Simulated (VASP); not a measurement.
# Ag in VASP: notebook

The runs below take Ag through single point, with PBEsol.

Everything below comes from runs of VASP 6.6.1. Logs are shortened: lines on timing, memory, paths and dates and some standing lists are left out, and cuts for length are marked.

## (1) The cell of the first run

It takes space group Im-3m (No. 229, cubic). The conventional cell has a = 3.146 Å, b = 3.146 Å, c = 3.146 Å, α = 90.00°, β = 90.00°, γ = 90.00°. Ag (site symmetry m-3m) has 14 Ag at 2.72 to 3.15 Å within 3.6 Å.

This isn't the form of Ag at room conditions, which is fcc.

## (2) Single point, PBEsol (strain -0.050 along x and y, -0.050 along z)

Contents of INCAR:

```
SYSTEM = Ag
PREC = Accurate ; ENCUT = 520
EDIFF = 1E-6 ; ISMEAR = 0
SIGMA = 0.15 ; LREAL = .False.
LASPH = .True. ; NELM = 80
ALGO = Normal ; ISIF = 2
LWAVE = .False. ; LCHARG = .False.
GGA = PS ; NBANDS = 12
```

Contents of KPOINTS:

```
regular mesh
0
Gamma
  20 20 20
  0 0 0
```

Contents of POSCAR:

```
Ag
1.0
   -1.5728713000      1.5728713000      1.5728713000
    1.5728713000     -1.5728713000      1.5728713000
    1.5728713000      1.5728713000     -1.5728713000
Ag
1
Direct
    0.0000000000      0.0000000000      0.0000000000
```

Potentials or basis: VASP PAW PBE potentials, release 64 (Ag).

The run is started by

```
$ cat potpaw_PBE.64/Ag/POTCAR > POTCAR
$ mpirun -np 1 vasp_std > vasp.out
```

OUTCAR:

```text
SYSTEM = Ag
   PREC = Accurate
   ENCUT = 520
   EDIFF = 1E-6
   ISMEAR = 0
   LREAL = .False.
   LASPH = .True.
   NELM = 80
   ISIF = 2
   GGA = PS

 ion  position               nearest neighbor table
   1  0.000  0.000  0.000-

  LATTYP: Found a body centered cubic cell.
 ALAT       =     3.1457426000

  Lattice vectors:

 A1 = (  -1.5728713000,   1.5728713000,   1.5728713000)
 A2 = (   1.5728713000,  -1.5728713000,   1.5728713000)
 A3 = (   1.5728713000,   1.5728713000,  -1.5728713000)

Analysis of symmetry for initial positions (statically):
=====================================================================
 Subroutine PRICEL returns:
 Original cell was already a primitive cell.

 Routine SETGRP: Setting up the symmetry group for a
 body centered cubic supercell.

 Subroutine GETGRP returns: Found 48 space group operations
 (whereof 48 operations were pure point group operations)
 out of a pool of 48 trial point group operations.

The static configuration has the point symmetry O_h .

Analysis of symmetry for dynamics (positions and initial velocities):
=====================================================================
 Subroutine PRICEL returns:
 Original cell was already a primitive cell.

 Routine SETGRP: Setting up the symmetry group for a
 body centered cubic supercell.

 Subroutine GETGRP returns: Found 48 space group operations
 (whereof 48 operations were pure point group operations)
 out of a pool of 48 trial point group operations.

The dynamic configuration has the point symmetry O_h .

 Subroutine INISYM returns: Found 48 space group operations
 (whereof 48 operations are pure point group operations),
 and found     1 'primitive' translations

----------------------------------------------------------------------------------------

                                     Primitive cell

  volume of cell :      15.5647

  direct lattice vectors                    reciprocal lattice vectors
    -1.572871300  1.572871300  1.572871300     0.000000000  0.317889963  0.317889963
     1.572871300 -1.572871300  1.572871300     0.317889963  0.000000000  0.317889963
     1.572871300  1.572871300 -1.572871300     0.317889963  0.317889963  0.000000000

  length of vectors
     2.724293005  2.724293005  2.724293005     0.449564298  0.449564298  0.449564298

  position of ions in fractional coordinates (direct lattice)
     0.000000000  0.000000000  0.000000000

  ion indices of the primitive-cell ions
[... 75 lines left out ...]
   LREAL  =      F    real-space projection
   EDIFFG = 0.1E-04   stopping-criterion for IOM
   NSW    =      0    number of steps for IOM
   IBRION =     -1    ionic relax: 0-MD 1-quasi-New 2-CG
   NFREE  =      0    steps in history (QN), initial steepest desc. (CG)
   ISIF   =      2    stress and relaxation
   ISYM   =      2    0-nonsym 1-usesym 2-fastsym
   POTIM  = 0.5000    time-step for ionic-motion
   TEBEG  =    0.0;   TEEND  =   0.0 temperature during run
   PSTRESS=    0.0 pullay stress
   NELECT =      11.0000    total number of electrons
   NUPDOWN=      -1.0000    fix difference up-down
   EMIN   =  10.00;   EMAX   =-10.00  energy-range for DOS
   EFERMI =   0.00;   METHOD = LEGACY
   ISMEAR =     0;   SIGMA  =   0.15  broadening in eV -4-tet -1-fermi 0-gaus
   EFERMI_NEDOS =   21; number of points for ismear=-14 and -15
   IALGO  =     38    algorithm
   IMIX   =      4    mixing-type and parameters
     AMIX     =   0.40;   BMIX     =  1.00
     AMIX_MAG =   1.60;   BMIX_MAG =  1.00
  volume/ion in A,a.u.               =      15.56       105.04
  Fermi-wavevector in a.u.,A,eV,Ry     =   1.458229  2.755654 28.931880  2.126433
  Thomas-Fermi vector in A             =   2.574938
   LORBIT       =      0    0 simple, 1 ext, 2 COOP (PROOUT), +10 PAW based schemes
   GGA     = PS    functional components
   LHFCALC =     F    Hartree Fock is set to
   AEXX    =    0.0000 exact exchange contribution
   IVDW    =     0    specifies the selected vdW correction
   LEPSILON=     F    determine dielectric tensor
   LRPA    =     F    only Hartree local field effects (RPA)
 non-spin polarized calculation
 Gauss-broadening in eV      SIGMA  =   0.15
  energy-cutoff  :      520.00
  volume of cell :       15.56
 maximum number of plane-waves:       431
   NGX = 11   NGY = 11   NGZ = 11

 number of electron      11.0000008 magnetization

 Free energy of the ion-electron system (eV)
  ---------------------------------------------------
  ext. energy  EPLUGINS =         0.00000000
  ---------------------------------------------------
  free energy    TOTEN  =        -3.23501858 eV

  energy without entropy =       -3.22961438  energy(sigma->0) =       -3.23231648

 E-fermi :   9.5891     XC(G=0): -12.9655

 val. band max:        9.5777398489   @ k =   0.4000   0.1000  -0.0000
 cond. band min:       9.5968233493   @ k =  -0.4500   0.4500   0.1000
 fundamental gap:      0.0190835004
 Fermi energy:         9.5890570322

 k-point     1 :       0.0000    0.0000    0.0000
  band No.  band energies     occupation
      1       1.0419      2.00000
      2       4.3031      2.00000
      3       4.3031      2.00000
      4       4.3031      2.00000
      5       5.8695      2.00000
      6       5.8695      2.00000
      7      27.8115      0.00000
      8      27.8115      0.00000
      9      27.8115      0.00000
     10      35.0673      0.00000
     11      35.0673      0.00000
     12      35.6782      0.00000
[... 331 lines left out ...]
 k-point    24 :       0.2500    0.1000    0.0000
  band No.  band energies     occupation
      1       2.9567      2.00000
      2       3.7276      2.00000
      3       4.8211      2.00000
      4       5.5881      2.00000
      5       6.0133      2.00000
      6       6.6969      2.00000
      7      20.4321      0.00000
      8      23.8965      0.00000
      9      26.4297      0.00000
     10      29.9477      0.00000
     11      33.6484      0.00000
     12      33.7873      0.00000

 [... further k-points ...]
[... 5 lines left out ...]
  --------------------------------------------------------------------------------------
  -------------------------------------------------------------------------------------
  Total        0.9973252      0.9973252      0.9973252     -0.0000000     -0.0000000     -0.0000000
  in kB      102.6615537    102.6615537    102.6615537     -0.0000000     -0.0000000     -0.0000000
  external PRESSURE =     102.6615537 kB  Pullay stress =       0.0000000 kB

 VOLUME and BASIS-vectors are now :
 -----------------------------------------------------------------------------
  energy-cutoff  :      520.00
  volume of cell :       15.56
      direct lattice vectors                 reciprocal lattice vectors
    -1.572871300  1.572871300  1.572871300     0.000000000  0.317889963  0.317889963
     1.572871300 -1.572871300  1.572871300     0.317889963  0.000000000  0.317889963
     1.572871300  1.572871300 -1.572871300     0.317889963  0.317889963  0.000000000

 POSITION                                       TOTAL-FORCE (eV/Angst)
 -----------------------------------------------------------------------------------
      0.00000      0.00000      0.00000         0.000000     -0.000000      0.000000
 -----------------------------------------------------------------------------------
    total drift:                                0.000000     -0.000000      0.000000

  FREE ENERGIE OF THE ION-ELECTRON SYSTEM (eV)
  ---------------------------------------------------
  free  energy   TOTEN  =        -3.2350185832 eV

  energy  without entropy=       -3.2296143770  energy(sigma->0) =       -3.23231648
```

Wall time 18 s (1 thread of Intel Xeon 6975P-C (Granite Rapids), shared host); peak memory 0.16 GiB.

What came out:

* Free energy: -3.2350 eV
* Pressure: 10.3 GPa
* Band gap on the k mesh: zero (an odd number of electrons rules out a gap without spin polarisation)

Levels at points of the mesh, in eV from the Fermi level:
| k point | band 3 | band 4 | band 5 | band 6 | band 7 | band 8 | band 9 | band 10 |
| --- | --- | --- | --- | --- | --- | --- | --- | --- |
| (0.00, 0.00, 0.00) | -5.29 | -5.29 | -3.72 | -3.72 | 18.22 | 18.22 | 18.22 | 25.48 |
| (0.50, 0.00, 0.00) | -3.78 | -3.56 | -2.52 | -0.38 | 4.70 | 13.60 | 15.28 | 21.21 |
| (0.50, 0.50, 0.50) | -2.81 | -2.81 | -2.81 | 7.10 | 7.10 | 7.10 | 14.17 | 14.41 |

Caveat: the cell differs from its parent crystal (strain -0.050 along x and y, -0.050 along z); the cell stands under pressure; the PAW data sets were made with another functional, which shifts forces and pressure a little.

## (3) Single point, PBEsol (strain -0.025 along x and y, -0.025 along z)

Contents of INCAR:

```
SYSTEM = Ag
PREC     = Accurate       ! precision mode
ENCUT    = 520            ! plane-wave cutoff, eV
EDIFF    = 1E-6           ! SCF threshold, eV
ISMEAR   = 0              ! smearing method
SIGMA    = 0.15           ! smearing width, eV
LREAL    = .FALSE.        ! projectors in reciprocal space
LASPH    = .TRUE.         ! aspherical terms in the spheres
NELM     = 80             ! most SCF steps
ALGO     = Normal         ! electronic algorithm
ISIF     = 2              ! what is computed and relaxed
LWAVE    = .FALSE.        ! write WAVECAR
LCHARG   = .FALSE.        ! write CHGCAR
GGA      = PS             ! functional
NBANDS   = 12             ! bands
```

Contents of KPOINTS:

```
regular mesh
0
G
  20 20 20
  0 0 0
```

Contents of POSCAR:

```
Ag
1.0
   -1.6142626500      1.6142626500      1.6142626500
    1.6142626500     -1.6142626500      1.6142626500
    1.6142626500      1.6142626500     -1.6142626500
Ag
1
Direct
    0.0000000000      0.0000000000      0.0000000000
```

Potentials or basis: VASP PAW PBE potentials, release 64 (Ag).

The run is started by

```
$ cat potpaw_PBE.64/Ag/POTCAR > POTCAR
$ mpirun -np 1 vasp_std > vasp.out
```

OUTCAR:

```text
SYSTEM = Ag
   PREC = Accurate
   ENCUT = 520
   EDIFF = 1E-6
   ISMEAR = 0
   LREAL = .FALSE.
   LASPH = .TRUE.
   NELM = 80
   ISIF = 2
   GGA = PS

 ion  position               nearest neighbor table
   1  0.000  0.000  0.000-

  LATTYP: Found a body centered cubic cell.
 ALAT       =     3.2285253000

  Lattice vectors:

 A1 = (  -1.6142626500,   1.6142626500,   1.6142626500)
 A2 = (   1.6142626500,  -1.6142626500,   1.6142626500)
 A3 = (   1.6142626500,   1.6142626500,  -1.6142626500)

Analysis of symmetry for initial positions (statically):
=====================================================================
 Subroutine PRICEL returns:
 Original cell was already a primitive cell.

 Routine SETGRP: Setting up the symmetry group for a
 body centered cubic supercell.

 Subroutine GETGRP returns: Found 48 space group operations
 (whereof 48 operations were pure point group operations)
 out of a pool of 48 trial point group operations.

The static configuration has the point symmetry O_h .

Analysis of symmetry for dynamics (positions and initial velocities):
=====================================================================
 Subroutine PRICEL returns:
 Original cell was already a primitive cell.

 Routine SETGRP: Setting up the symmetry group for a
 body centered cubic supercell.

 Subroutine GETGRP returns: Found 48 space group operations
 (whereof 48 operations were pure point group operations)
 out of a pool of 48 trial point group operations.

The dynamic configuration has the point symmetry O_h .

 Subroutine INISYM returns: Found 48 space group operations
 (whereof 48 operations are pure point group operations),
 and found     1 'primitive' translations

----------------------------------------------------------------------------------------

                                     Primitive cell

  volume of cell :      16.8261
[... 108 lines left out ...]
  volume/ion in A,a.u.               =      16.83       113.55
  Fermi-wavevector in a.u.,A,eV,Ry     =   1.420839  2.684996 27.467216  2.018783
  Thomas-Fermi vector in A             =   2.541712
   LORBIT       =      0    0 simple, 1 ext, 2 COOP (PROOUT), +10 PAW based schemes
   GGA     = PS    functional components
   LHFCALC =     F    Hartree Fock is set to
   AEXX    =    0.0000 exact exchange contribution
   IVDW    =     0    specifies the selected vdW correction
   LEPSILON=     F    determine dielectric tensor
   LRPA    =     F    only Hartree local field effects (RPA)
 non-spin polarized calculation
 Gauss-broadening in eV      SIGMA  =   0.15
  energy-cutoff  :      520.00
  volume of cell :       16.83
 maximum number of plane-waves:       470
 NGX is ok and might be reduce to    24

 number of electron      10.9999997 magnetization

 Free energy of the ion-electron system (eV)
  ---------------------------------------------------
  ext. energy  EPLUGINS =         0.00000000
  ---------------------------------------------------
  free energy    TOTEN  =        -3.27046177 eV

  energy without entropy =       -3.26481361  energy(sigma->0) =       -3.26763769

 E-fermi :   8.4178     XC(G=0): -12.4913

 val. band max:        8.3952909696   @ k =  -0.4000   0.4500   0.1000
 cond. band min:       8.4210822816   @ k =   0.3000   0.1500   0.0500
 fundamental gap:      0.0257913120
 Fermi energy:         8.4178338147

 k-point     1 :       0.0000    0.0000    0.0000
  band No.  band energies     occupation
      1       0.4958      2.00000
      2       3.4783      2.00000
      3       3.4783      2.00000
      4       3.4783      2.00000
      5       4.8579      2.00000
      6       4.8579      2.00000
      7      26.4113      0.00000
      8      26.4113      0.00000
      9      26.4113      0.00000
     10      32.9327      0.00000
     11      32.9333      0.00000
     12      32.9445      0.00000
[... 331 lines left out ...]
 k-point    24 :       0.2500    0.1000   -0.0000
  band No.  band energies     occupation
      1       2.3011      2.00000
      2       2.9797      2.00000
      3       3.9816      2.00000
      4       4.6120      2.00000
      5       4.9788      2.00000
      6       5.6464      2.00000
      7      18.6743      0.00000
      8      22.2130      0.00000
      9      24.4759      0.00000
     10      28.1197      0.00000
     11      31.3728      0.00000
     12      31.7068      0.00000

 [... further k-points ...]
[... 5 lines left out ...]
  --------------------------------------------------------------------------------------
  -------------------------------------------------------------------------------------
  Total       -0.0596027     -0.0596027     -0.0596027     -0.0000000     -0.0000000      0.0000000
  in kB       -5.6753648     -5.6753648     -5.6753648     -0.0000000     -0.0000000      0.0000000
  external PRESSURE =      -5.6753648 kB  Pullay stress =       0.0000000 kB

 VOLUME and BASIS-vectors are now :
 -----------------------------------------------------------------------------
  energy-cutoff  :      520.00
  volume of cell :       16.83
      direct lattice vectors                 reciprocal lattice vectors
    -1.614262650  1.614262650  1.614262650     0.000000000  0.309738939  0.309738939
     1.614262650 -1.614262650  1.614262650     0.309738939  0.000000000  0.309738939
     1.614262650  1.614262650 -1.614262650     0.309738939  0.309738939  0.000000000

 POSITION                                       TOTAL-FORCE (eV/Angst)
 -----------------------------------------------------------------------------------
      0.00000      0.00000      0.00000         0.000000     -0.000000      0.000000
 -----------------------------------------------------------------------------------
    total drift:                               -0.000000      0.000000      0.000000

  FREE ENERGIE OF THE ION-ELECTRON SYSTEM (eV)
  ---------------------------------------------------
  free  energy   TOTEN  =        -3.2704617717 eV

  energy  without entropy=       -3.2648136081  energy(sigma->0) =       -3.26763769
```

OSZICAR:

```text
N       E                     dE             d eps       ncg     rms          rms(c)
DAV:   1     0.503912246259E+02    0.50391E+02   -0.54623E+03  6228   0.828E+02
DAV:   2    -0.284127285905E+01   -0.53232E+02   -0.50314E+02  7132   0.192E+02
DAV:   3    -0.362457494871E+01   -0.78330E+00   -0.78276E+00  7192   0.247E+01
DAV:   4    -0.362683600415E+01   -0.22611E-02   -0.22610E-02  6940   0.139E+00
DAV:   5    -0.362685286055E+01   -0.16856E-04   -0.16856E-04  7116   0.107E-01    0.572E+00
DAV:   6    -0.328473817318E+01    0.34211E+00   -0.13926E+00  6816   0.104E+01    0.346E+00
DAV:   7    -0.327466352337E+01    0.10075E-01   -0.96331E-03  6924   0.922E-01    0.197E+00
DAV:   8    -0.327045167191E+01    0.42119E-02   -0.76070E-04  6992   0.192E-01    0.920E-02
DAV:   9    -0.327045967249E+01   -0.80006E-05   -0.82606E-06  6748   0.215E-02    0.167E-02
DAV:  10    -0.327046196282E+01   -0.22903E-05   -0.22035E-06  7088   0.125E-02    0.385E-03
DAV:  11    -0.327046177175E+01    0.19107E-06   -0.64264E-08  3496   0.206E-03
   1 F= -.32704618E+01 E0= -.32676377E+01  d E =-.564816E-02
```

stdout:

```text
POSCAR found type information on POSCAR Ag
 POSCAR found :  1 types and       1 ions
 scaLAPACK will be used
 -----------------------------------------------------------------------------
|                                                                             |
|                                                                             |
|     You enforced a specific xc type in the INCAR file but a different       |
|     I HOPE YOU KNOW WHAT YOU ARE DOING!                                     |
|                                                                             |
 -----------------------------------------------------------------------------

 LDA part: xc-table for (Slater+PW92), standard interpolation
 POSCAR, INCAR and KPOINTS ok, starting setup
 FFT: planning ... GRIDC
 FFT: planning ... GRID_SOFT
 FFT: planning ... GRID
 WAVECAR not read
 entering main loop
```

It took 19 s on 1 thread of Intel Xeon 6975P-C (Granite Rapids), shared host; peak memory 0.17 GiB.

Results:

- Free energy: -3.2705 eV
- Pressure: -0.6 GPa
- Band gap on the k mesh: zero (an odd number of electrons rules out a gap without spin polarisation)

Levels at points of the mesh, in eV from the Fermi level:
| k point | band 1 | band 2 | band 3 | band 4 | band 5 | band 6 | band 7 | band 8 | band 9 | band 10 |
| --- | --- | --- | --- | --- | --- | --- | --- | --- | --- | --- |
| (0.00, 0.00, 0.00) | -7.92 | -4.94 | -4.94 | -4.94 | -3.56 | -3.56 | 17.99 | 17.99 | 17.99 | 24.51 |
| (0.50, 0.00, 0.00) | -6.49 | -5.75 | -3.62 | -3.43 | -2.52 | -0.16 | 4.23 | 13.36 | 14.57 | 20.18 |
| (0.50, 0.50, 0.50) | -6.43 | -6.43 | -2.77 | -2.77 | -2.77 | 6.89 | 6.89 | 6.89 | 13.01 | 13.67 |

Caveat: the cell differs from its parent crystal (strain -0.025 along x and y, -0.025 along z); the PAW data sets were made with another functional, which shifts forces and pressure a little.

(Continued in part 2 of 2.)

The gap in the log of VASP goes by the Fermi energy; the results here count the filled bands.